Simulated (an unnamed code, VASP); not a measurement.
Si3C in VASP and in the unnamed code

```
Si C
1.0
     3.15321    0.00000    0.00000
    -1.57661    2.73076    0.00000
     0.00000    0.00000    4.44264
Si C
3 1
Cartesian
  1.5766 0.0000 2.2213
  -0.7883 1.3654 2.2213
  0.7883 1.3654 2.2213
  0.0000 0.0000 2.2213
```

Alike in both runs: task relaxation of cell and atoms; functional PBE; k mesh 6 × 6 × 4; occupations gaussian, width 0.1 eV; no spin polarisation.

```csv
,VASP,unnamed code
version,VASP 6.6.1,unnamed code
potentials or method,"VASP PAW PBE potentials, release 64 (Si, C_h), cutoff 1300 eV","scalar-relativistic, plane waves, PAW"
valence electrons in the cell,16,16
```

```csv
,VASP,unnamed code,unnamed code less VASP
"gap on the k mesh at the Fermi level, each at its own relaxed structure (eV)",none,none,-
relaxed volume (Å³/atom),12.70,12.79,+0.087
relaxed length of the cell vector where the two differ most in proportion (Å),4.839,4.861,+0.0212
```

A gap of «none» marks a metal or a gap that the smearing closes.

The k mesh is coarse, so the values compare programs but aren't converged. Noted on VASP's run: the volume moved by over 15 %.

Time and hardware:

|  | VASP | unnamed code |
| --- | --- | --- |
| wall time | not given | 13 s |
| run on | 1 core | 1 thread |
| processor | Intel Xeon Platinum 8175M (Skylake/Cascade Lake) | Intel Xeon 6975P-C (Granite Rapids) |
| launch command | `mpirun -np 1 vasp_std > vasp.out` | `dft run input.yaml --threads 1 --pin off --max-ram 2048MiB --backend cpu --events-out ev --progress --plain --runs-dir out` |

Each run was timed once on a shared host, so it is rough. The unnamed code's time covers its whole relaxation, of 23 steps. The unnamed code was a development build.
